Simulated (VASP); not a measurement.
# AlCo (CsCl type) (Pm-3m) in VASP: notebook

Runs on AlCo (CsCl type). Level: PBE. Tasks: single point.

All numbers are computed with VASP 6.6.1; they aren't measurements. Logs are shortened: lines on timing, memory, paths and dates and some standing lists are left out, and cuts for length are marked.

## (1) The cell of the first run

It takes space group Pm-3m (No. 221, cubic). The conventional cell has a = 2.794 Å, b = 2.794 Å, c = 2.794 Å, α = 90.00°, β = 90.00°, γ = 90.00°. Within 3.2 Å of Co (site symmetry m-3m) lie 8 Al at 2.42 Å and 6 Co at 2.79 Å. Within 3.2 Å of Al (site symmetry m-3m) lie 8 Co at 2.42 Å and 6 Al at 2.79 Å.

## (2) Single point, PBE (10.91 Å³/atom)

Input file INCAR:

```
SYSTEM = AlCo
  PREC = Accurate
  ENCUT = 600
  EDIFF = 1E-6
  ISMEAR = -1
  SIGMA = 0.08
  LREAL = .False.
  LASPH = .True.
  NELM = 120
  ALGO = Normal
  ISIF = 2
  LWAVE = .False.
  LCHARG = .True.
  GGA = PE
  LELF = .True.
  LVHAR = .True.
  NBANDS = 13
  GGA_COMPAT = .False.
```

Input file KPOINTS:

```
regular mesh
0
Gamma
  14 14 14
  0 0 0
```

Input file POSCAR:

```
AlCo
1.0
    2.7941498079      0.0000000000      0.0000000000
    0.0000000000      2.7941498079      0.0000000000
    0.0000000000      0.0000000000      2.7941498079
Co Al
1 1
Direct
    0.0000000000      0.0000000000      0.0000000000
    0.5000000000      0.5000000000      0.5000000000
```

Potentials or basis: VASP PAW PBE potentials, release 64 (Co, Al).

Command:

```bash
$ cat potpaw_PBE.64/Co/POTCAR potpaw_PBE.64/Al/POTCAR > POTCAR
$ mpirun -np 1 vasp_std > vasp.out
```

OUTCAR:

```text
SYSTEM = AlCo
   PREC = Accurate
   ENCUT = 600
   EDIFF = 1E-6
   ISMEAR = -1
   LREAL = .False.
   LASPH = .True.
   NELM = 120
   ISIF = 2
   GGA = PE

 ion  position               nearest neighbor table
   1  0.000  0.000  0.000-   2 2.42   2 2.42   2 2.42   2 2.42   2 2.42   2 2.42   2 2.42   2 2.42

   2  0.500  0.500  0.500-   1 2.42   1 2.42   1 2.42   1 2.42   1 2.42   1 2.42   1 2.42   1 2.42

  LATTYP: Found a simple cubic cell.
 ALAT       =     2.7941498079

  Lattice vectors:

 A1 = (   2.7941498079,   0.0000000000,   0.0000000000)
 A2 = (   0.0000000000,   2.7941498079,   0.0000000000)
 A3 = (   0.0000000000,   0.0000000000,   2.7941498079)

Analysis of symmetry for initial positions (statically):
=====================================================================
 Subroutine PRICEL returns:
 Original cell was already a primitive cell.

 Routine SETGRP: Setting up the symmetry group for a
 simple cubic supercell.

 Subroutine GETGRP returns: Found 48 space group operations
 (whereof 48 operations were pure point group operations)
 out of a pool of 48 trial point group operations.

The static configuration has the point symmetry O_h .

Analysis of symmetry for dynamics (positions and initial velocities):
=====================================================================
 Subroutine PRICEL returns:
 Original cell was already a primitive cell.

 Routine SETGRP: Setting up the symmetry group for a
 simple cubic supercell.

 Subroutine GETGRP returns: Found 48 space group operations
 (whereof 48 operations were pure point group operations)
 out of a pool of 48 trial point group operations.

The dynamic configuration has the point symmetry O_h .

 Subroutine INISYM returns: Found 48 space group operations
 (whereof 48 operations are pure point group operations),
 and found     1 'primitive' translations

----------------------------------------------------------------------------------------

                                     Primitive cell

  volume of cell :      21.8147

  direct lattice vectors                    reciprocal lattice vectors
     2.794149808  0.000000000  0.000000000     0.357890617  0.000000000  0.000000000
     0.000000000  2.794149808  0.000000000     0.000000000  0.357890617  0.000000000
     0.000000000  0.000000000  2.794149808     0.000000000  0.000000000  0.357890617

  length of vectors
     2.794149808  2.794149808  2.794149808     0.357890617  0.357890617  0.357890617

  position of ions in fractional coordinates (direct lattice)
     0.000000000  0.000000000  0.000000000
     0.500000000  0.500000000  0.500000000

  ion indices of the primitive-cell ions
   primitive index   ion index
                 1           1
                 2           2

----------------------------------------------------------------------------------------

 KPOINTS: regular mesh

Automatic generation of k-mesh.
 Grid dimensions read from file:
 generate k-points for:   14   14   14

 Generating k-lattice:

  Cartesian coordinates                     Fractional coordinates (reciprocal lattice)
     0.025563616  0.000000000  0.000000000     0.071428571  0.000000000  0.000000000
     0.000000000  0.025563616  0.000000000     0.000000000  0.071428571  0.000000000
     0.000000000  0.000000000  0.025563616     0.000000000  0.000000000  0.071428571

  Length of vectors
     0.025563616  0.025563616  0.025563616

  Shift w.r.t. Gamma in fractional coordinates (k-lattice)
     0.000000000  0.000000000  0.000000000

 Subroutine IBZKPT returns following result:
 ===========================================

 Found    120 irreducible k-points:

 Following reciprocal coordinates:
            Coordinates               Weight
  0.000000  0.000000  0.000000      1.000000
  0.071429  0.000000  0.000000      6.000000
  0.142857  0.000000  0.000000      6.000000
  0.214286  0.000000  0.000000      6.000000
  0.285714  0.000000  0.000000      6.000000
  0.357143  0.000000  0.000000      6.000000
[... 16 lines left out ...]
  0.285714  0.214286  0.000000     24.000000
  0.357143  0.214286  0.000000     24.000000
 [... further k-points ...]
   k-points           NKPTS =    120   k-points in BZ     NKDIM =    120   number of bands    NBANDS=     13
   number of dos      NEDOS =    301   number of ions     NIONS =      2
   total plane-waves  NPLWV =  13824
   dimension x,y,z NGX =    24 NGY =   24 NGZ =   24
   dimension x,y,z NGXF=    48 NGYF=   48 NGZF=   48
   ions per type =               1   1
   NGX,Y,Z   is equivalent  to a cutoff of  14.28, 14.28, 14.28 a.u.
   NGXF,Y,Z  is equivalent  to a cutoff of  28.56, 28.56, 28.56 a.u.
 SYSTEM =  AlCo
   PREC   = accura    normal or accurate (medium, high low for compatibility)
   ISTART =      0    job   : 0-new  1-cont  2-samecut
   ICHARG =      2    charge: 1-file 2-atom 10-const
   ISPIN  =      1    spin polarized calculation?
   LNONCOLLINEAR =      F non collinear calculations
   LSORBIT =      F    spin-orbit coupling
   LASPH  =      T    aspherical Exc in radial PAW
   ENCUT  =  600.0 eV  44.10 Ry    6.64 a.u.   5.58  5.58  5.58*2*pi/ulx,y,z
   NELM   =    120;   NELMIN=  2; NELMDL= -5     # of ELM steps
   EDIFF  = 0.1E-05   stopping-criterion for ELM
   LREAL  =      F    real-space projection
   EDIFFG = 0.1E-04   stopping-criterion for IOM
   NSW    =      0    number of steps for IOM
   IBRION =     -1    ionic relax: 0-MD 1-quasi-New 2-CG
   NFREE  =      0    steps in history (QN), initial steepest desc. (CG)
   ISIF   =      2    stress and relaxation
   ISYM   =      2    0-nonsym 1-usesym 2-fastsym
   POTIM  = 0.5000    time-step for ionic-motion
   TEBEG  =    0.0;   TEEND  =   0.0 temperature during run
   PSTRESS=    0.0 pullay stress
   NELECT =      12.0000    total number of electrons
   NUPDOWN=      -1.0000    fix difference up-down
   EMIN   =  10.00;   EMAX   =-10.00  energy-range for DOS
   EFERMI =   0.00;   METHOD = LEGACY
   ISMEAR =    -1;   SIGMA  =   0.08  broadening in eV -4-tet -1-fermi 0-gaus
   EFERMI_NEDOS =   21; number of points for ismear=-14 and -15
   IALGO  =     38    algorithm
   IMIX   =      4    mixing-type and parameters
     AMIX     =   0.40;   BMIX     =  1.00
     AMIX_MAG =   1.60;   BMIX_MAG =  1.00
  volume/ion in A,a.u.               =      10.91        73.61
  Fermi-wavevector in a.u.,A,eV,Ry     =   1.341381  2.534843 24.481012  1.799304
  Thomas-Fermi vector in A             =   2.469619
   LORBIT       =      0    0 simple, 1 ext, 2 COOP (PROOUT), +10 PAW based schemes
   GGA     = PE    functional components
   LHFCALC =     F    Hartree Fock is set to
   AEXX    =    0.0000 exact exchange contribution
   IVDW    =     0    specifies the selected vdW correction
   LEPSILON=     F    determine dielectric tensor
   LRPA    =     F    only Hartree local field effects (RPA)
 non-spin polarized calculation
  energy-cutoff  :      600.00
  volume of cell :       21.81
 maximum number of plane-waves:       740
 NGX is ok and might be reduce to    24

 number of electron      12.0000001 magnetization

 Free energy of the ion-electron system (eV)
  ---------------------------------------------------
  ext. energy  EPLUGINS =         0.00000000
  ---------------------------------------------------
  free energy    TOTEN  =       -11.94650377 eV

  energy without entropy =      -11.93043721  energy(sigma->0) =      -11.93847049

 E-fermi :  11.3740     XC(G=0): -12.5570

 val. band max:       11.3695539251   @ k =   0.4286   0.4286   0.0714
 cond. band min:      11.3780526178   @ k =   0.5000   0.3571   0.0000
 fundamental gap:      0.0084986927
 Fermi energy:        11.3739748821

 k-point     1 :       0.0000    0.0000    0.0000
  band No.  band energies     occupation
      1      -0.0904      2.00000
      2       8.1553      2.00000
      3       8.1553      2.00000
      4      10.4767      1.99997
      5      10.4767      1.99997
      6      10.4767      1.99997
      7      17.6669      0.00000
      8      17.6669      0.00000
      9      17.6669      0.00000
     10      20.3752      0.00000
     11      20.3752      0.00000
     12      27.7350      0.00000
     13      33.7591      0.00000

 k-point     2 :       0.0714    0.0000    0.0000
  band No.  band energies     occupation
      1       0.0106      2.00000
      2       8.1476      2.00000
      3       8.1846      2.00000
      4      10.4204      1.99999
      5      10.4204      1.99999
      6      10.4827      1.99997
      7      16.6999      0.00000
      8      17.8079      0.00000
      9      17.8079      0.00000
     10      20.3559      0.00000
     11      21.2804      0.00000
     12      28.0458      0.00000
     13      32.6301      0.00000

 k-point     3 :       0.1429    0.0000    0.0000
  band No.  band energies     occupation
      1       0.3117      2.00000
      2       8.0964      2.00000
      3       8.2681      2.00000
      4      10.2697      2.00000
      5      10.2697      2.00000
      6      10.4995      1.99996
      7      15.1137      0.00000
      8      18.2136      0.00000
      9      18.2136      0.00000
     10      20.2992      0.00000
     11      22.6627      0.00000
     12      29.0127      0.00000
     13      30.8724      0.00000

 k-point     4 :       0.2143    0.0000    0.0000
  band No.  band energies     occupation
      1       0.8071      2.00000
      2       7.9114      2.00000
      3       8.3923      2.00000
      4      10.0675      2.00000
      5      10.0675      2.00000
      6      10.5240      1.99995
      7      13.6534      0.00000
      8      18.8430      0.00000
      9      18.8430      0.00000
     10      20.2095      0.00000
     11      23.8350      0.00000
     12      29.1154      0.00000
     13      29.1154      0.00000

 k-point     5 :       0.2857    0.0000    0.0000
  band No.  band energies     occupation
      1       1.4866      2.00000
      2       7.4512      2.00000
      3       8.5357      2.00000
      4       9.8609      2.00000
      5       9.8609      2.00000
      6      10.5513      1.99993
      7      12.5640      0.00000
      8      19.6511      0.00000
      9      19.6511      0.00000
     10      20.0977      0.00000
     11      24.7975      0.00000
     12      27.4496      0.00000
     13      27.4496      0.00000
[... 257 lines left out ...]
 k-point    22 :       0.2143    0.2143    0.0000
  band No.  band energies     occupation
      1       1.6720      2.00000
      2       8.2251      2.00000
      3       8.2389      2.00000
      4       9.5994      2.00000
      5      10.0774      2.00000
      6      10.1931      2.00000
      7      13.7605      0.00000
      8      15.3084      0.00000
      9      19.9699      0.00000
     10      21.5355      0.00000
     11      25.0634      0.00000
     12      27.0479      0.00000
     13      29.5459      0.00000

 k-point    23 :       0.2857    0.2143    0.0000
  band No.  band energies     occupation
      1       2.3228      2.00000
      2       7.8218      2.00000
      3       8.4417      2.00000
      4       9.4681      2.00000
      5       9.9231      2.00000
      6      10.1859      2.00000
      7      12.8998      0.00000
      8      15.5074      0.00000
      9      20.7500      0.00000
     10      21.0337      0.00000
     11      24.2713      0.00000
     12      28.0197      0.00000
     13      28.3370      0.00000

 k-point    24 :       0.3571    0.2143    0.0000
  band No.  band energies     occupation
      1       3.1281      2.00000
      2       7.1046      2.00000
      3       8.6625      2.00000
      4       9.3944      2.00000
      5       9.7621      2.00000
      6      10.2126      2.00000
      7      12.1251      0.00017
      8      16.1283      0.00000
      9      20.0721      0.00000
     10      21.6723      0.00000
     11      24.0660      0.00000
     12      26.5272      0.00000
     13      28.8171      0.00000

 [... further k-points ...]

------------------------ aborting loop because EDIFF is reached ----------------------------------------

  FORCE on cell =-STRESS in cart. coord.  units (eV):
  Direction    XX          YY          ZZ          XY          YZ          ZX
  --------------------------------------------------------------------------------------
  -------------------------------------------------------------------------------------
  Total        1.7047828      1.7047828      1.7047828      0.0000000      0.0000000      0.0000000
  in kB      125.2075679    125.2075679    125.2075679      0.0000000      0.0000000      0.0000000
  external PRESSURE =     125.2075679 kB  Pullay stress =       0.0000000 kB

 VOLUME and BASIS-vectors are now :
 -----------------------------------------------------------------------------
  energy-cutoff  :      600.00
  volume of cell :       21.81
      direct lattice vectors                 reciprocal lattice vectors
     2.794149808  0.000000000  0.000000000     0.357890617  0.000000000  0.000000000
     0.000000000  2.794149808  0.000000000     0.000000000  0.357890617  0.000000000
     0.000000000  0.000000000  2.794149808     0.000000000  0.000000000  0.357890617

 POSITION                                       TOTAL-FORCE (eV/Angst)
 -----------------------------------------------------------------------------------
      0.00000      0.00000      0.00000         0.000000      0.000000      0.000000
      1.39707      1.39707      1.39707         0.000000      0.000000      0.000000
 -----------------------------------------------------------------------------------
    total drift:                                0.000000      0.000000      0.000000

  FREE ENERGIE OF THE ION-ELECTRON SYSTEM (eV)
  ---------------------------------------------------
  free  energy   TOTEN  =       -11.9465037658 eV

  energy  without entropy=      -11.9304372056  energy(sigma->0) =      -11.93847049
```

Run time: 17 s. Hardware: 1 thread of Intel Xeon 8481C, shared host; peak memory 0.17 GiB.

What came out:

- Free energy: -11.9465 eV
- Pressure: 12.5 GPa
- Band gap on the k mesh: zero (bands 6 and 7 overlap by 2.64 eV)

Levels at points of the mesh, in eV from the Fermi level:
| k point | band 3 | band 4 | band 5 | band 6 | band 7 | band 8 | band 9 | band 10 |
| --- | --- | --- | --- | --- | --- | --- | --- | --- |
| (0.00, 0.00, 0.00) | -3.22 | -0.90 | -0.90 | -0.90 | 6.29 | 6.29 | 6.29 | 9.00 |
| (0.50, 0.00, 0.00) | -2.57 | -1.84 | -1.84 | -0.77 | 0.23 | 8.49 | 10.97 | 10.97 |
| (0.50, 0.50, 0.00) | -2.78 | -2.78 | -1.63 | -1.63 | -0.24 | 2.63 | 3.83 | 13.47 |
| (0.50, 0.50, 0.50) | -4.21 | -0.20 | -0.20 | 2.41 | 2.41 | 2.41 | 4.70 | 5.67 |

Caveat: the cell stands under pressure; the run has no spin polarisation.

## (3) Single point, PBE (9.28 Å³/atom)

This run uses another cell than the first one, of 9.28 Å³/atom.

Input file INCAR:

```
SYSTEM = AlCo
ALGO = Normal
EDIFF = 1E-6
ENCUT = 600
GGA = PE
GGA_COMPAT = .False.
ISIF = 2
ISMEAR = -1
LASPH = .True.
LCHARG = .True.
LELF = .True.
LREAL = .False.
LVHAR = .True.
LWAVE = .False.
NBANDS = 13
NELM = 120
PREC = Accurate
SIGMA = 0.08
```

Input file KPOINTS:

```
k-points
0
Gamma
  14 14 14
  0 0 0
```

Input file POSCAR:

```
AlCo
1.0
    2.6479131201      0.0000000000      0.0000000000
    0.0000000000      2.6479131201      0.0000000000
    0.0000000000      0.0000000000      2.6479131201
Co Al
1 1
Direct
    0.0000000000      0.0000000000      0.0000000000
    0.5000000000      0.5000000000      0.5000000000
```

Potentials or basis: VASP PAW PBE potentials, release 64 (Co, Al).

Command:

```bash
$ cat potpaw_PBE.64/Co/POTCAR potpaw_PBE.64/Al/POTCAR > POTCAR
$ mpirun -np 1 vasp_std > vasp.out
```

It took 23 s on 1 thread of Intel Xeon 8481C, shared host; peak memory 0.17 GiB.

It converged, with:

- Free energy: -11.2365 eV
- Pressure: 64.0 GPa
- Band gap on the k mesh: zero (bands 6 and 7 overlap by 2.71 eV)

Levels at points of the mesh, in eV from the Fermi level:
```tsv
k point	band 4	band 5	band 6	band 7	band 8	band 9
(0.00, 0.00, 0.00)	-1.16	-1.16	-1.16	7.19	7.19	7.19
(0.50, 0.00, 0.00)	-2.32	-2.32	-1.00	0.32	8.59	11.91
(0.50, 0.50, 0.00)	-3.14	-2.10	-2.10	-0.32	3.18	4.88
(0.50, 0.50, 0.50)	-0.26	-0.26	2.39	2.39	2.39	6.35
```

Caveat: the cell stands under pressure; the run has no spin polarisation.

The gap in the log of VASP goes by the Fermi energy; the results here count the filled bands.